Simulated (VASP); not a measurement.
A run of VASP 6.6.1 is set up as follows.

Contents of INCAR:

```
SYSTEM = BaTiO3
  PREC = Accurate
  ENCUT = 600
  EDIFF = 1E-6
  ISMEAR = 0
  SIGMA = 0.02
  LREAL = .FALSE.
  LASPH = .TRUE.
  NELM = 120
  ALGO = Normal
  ISIF = 2
  LWAVE = .FALSE.
  LCHARG = .FALSE.
  GGA = PS
  NBANDS = 28
  GGA_COMPAT = .FALSE.
```

KPOINTS

```
Automatic mesh
0
G
  4 4 4
  0 0 0
```

File POSCAR:

```
BaTiO3
1.0
    3.9701973830      0.0000000000      0.0000000000
    0.0000000000      3.9701973830      0.0000000000
    0.0000000000      0.0000000000      3.9703116526
Ba Ti O
1 1 3
Direct
    0.5000000000      0.5000000000      0.5825414600
    0.0000000000      0.0000000000      0.0825414600
    0.0000000000      0.5000000000      0.0825414600
    0.5000000000      0.0000000000      0.0825414600
    0.0000000000      0.0000000000      0.5825414600
```

Potentials or basis: VASP PAW PBE potentials, release 64 (Ba_sv, Ti_sv, O).

Launch:

```sh
$ cat potpaw_PBE.64/Ba_sv/POTCAR potpaw_PBE.64/Ti_sv/POTCAR potpaw_PBE.64/O/POTCAR > POTCAR
$ mpirun -np 1 vasp_std > vasp.out
```

Estimate the pressure.

1.8 GPa.

Estimate the band gap on the k mesh.

1.73 eV (least direct gap 1.85 eV).

Caveat: the PAW data sets were made with another functional, which shifts forces and pressure a little; spin-orbit coupling is left out, which moves the levels of the heavy elements. A k mesh can miss the band edges.

The PBEsol single point behind this (5 atoms in its input) needed 25 s of wall time on one MPI rank of Intel Xeon 8481C. The host was shared, so the time is rough.
